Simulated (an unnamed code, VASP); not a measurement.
# C in VASP and in the unnamed code

Contents of INCAR:

```
SYSTEM = C
PREC = Accurate
ENCUT = 520
EDIFF = 1E-6
ISMEAR = 0
SIGMA = 0.05
LREAL = .False.
LASPH = .True.
NELM = 100
ALGO = Normal
ISIF = 2
LWAVE = .False.
LCHARG = .True.
LELF = .True.
LVHAR = .True.
NBANDS = 11
```

File KPOINTS:

```
Automatic mesh
0
Gamma
  12 12 12
  0 0 0
```

File POSCAR:

```
C
1.0
    0.0000000000      1.7503196182      1.7966710835
    1.7503196182      0.0000000000      1.7966710835
    1.7503196182      1.7503196182      0.0000000000
C
2
Direct
    0.5000000000      0.5000000000      0.5000000000
    0.7500000000      0.7500000000      0.7500000000
```

Input for the unnamed code:

```yaml
crystal:
  lattice:
    - [0.0, 1.7503196182, 1.7966710835]
    - [1.7503196182, 0.0, 1.7966710835]
    - [1.7503196182, 1.7503196182, 0.0]
  atoms:
    - { symbol: C, position: [0.5, 0.5, 0.5] }
    - { symbol: C, position: [0.75, 0.75, 0.75] }
basis:
  ecutwfc: 520.0
kpoints:
  mp_grid: { grid: [12, 12, 12] }
hamiltonian:
  xc: lda
  pseudopotentials: { kind: paw, paw: { folder: soft_1 } }
scf:
  occupations: { method: gaussian, width: 0.05 }
output:
  forces: true
  stress: true
  eigenvalues: true
```

Change from the starting cell: strain +e along x and -e along y +0.0000, strain +e along z and -e/2 along x and y +0.0175.

Alike in both runs: task single point; functional LDA; k mesh 12 × 12 × 12; occupations gaussian, width 0.05 eV; no spin polarisation.

```csv
,VASP,unnamed code
version,VASP 6.6.1,unnamed code
potentials or method,"VASP PAW LDA potentials, release 64 (C), cutoff 520 eV","scalar-relativistic, plane waves, PAW"
valence electrons in the cell,8,8
```

```tsv
	VASP	unnamed code	unnamed code less VASP
gap on the k mesh at the Fermi level (eV)	3.86	3.87	+0.008
least direct gap on the mesh (eV)	5.39	5.39	-0.002
pressure (GPa)	1.8	0.1	-1.70
traceless stress, the component that is largest in VASP (GPa)	-17.08	-17.11	-0.029
```

LDA's correlation is that of Perdew and Zunger in VASP and of Perdew and Wang (1992) in the unnamed code.

Time and hardware:

- unnamed code: 1.2 s of wall time on 1 thread of an Arm Neoverse V2, started by `dft run input.yaml --threads 1 --pin off --max-ram 2048MiB --backend cpu --events-out ev --progress --plain --runs-dir out`.

Each time is that of a single run on a shared host, so it is rough. A time includes anything else that the run computed. The unnamed code was a development build.
